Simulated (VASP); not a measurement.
Runs of VASP 6.6.1 on BaZn2O6. The structure is that of space group Fm-3m (No. 225), or close to it. The cells are those of the table. 

```tsv
spin	cell	k mesh	gap on the mesh (eV)	pressure (GPa)	moment (μB)
collinear, ferromagnetic start	a = 5.729 Å, angles 60.0°, 9 atoms	4 × 4 × 4	none	0.9	5.70
off	a = 5.867 Å, angles 60.0°, 9 atoms	4 × 4 × 4	none	-7.8	-
collinear, ferromagnetic start	a = 5.867 Å, angles 60.0°, 9 atoms	4 × 4 × 4	none	(b)	5.98
collinear, ferromagnetic start	a = 5.728 Å, angles 60.0°, 9 atoms	8 × 8 × 8	none	(a)	5.69
```

Alike in all rows: task single point; level PBE; potentials or basis VASP PAW PBE potentials, release 64 (Ba_sv, Zn, O); cutoff (eV) 520; smearing gaussian 0.1 eV.

Estimate the missing entries.

(a) 1.1; (b) -3.7.

Caveats: spin-orbit coupling is left out, which moves the levels of the heavy elements; the cell stands under tension (at least some runs).

A k mesh can miss the band edges, and the runs leave out spin-orbit coupling on Ba.

A gap of «none» marks levels without a gap at the run's occupations.

Cost: 4 timed runs behind this (PBE single point; inputs of 9 atoms) took 2.3 to 11 min of wall time each, on one MPI rank of Intel Xeon (Emerald Rapids) or Intel Xeon 8481C. Launch command: `mpirun -np 1 vasp_std > vasp.out`. The hosts were shared with other jobs, which can slow a run.
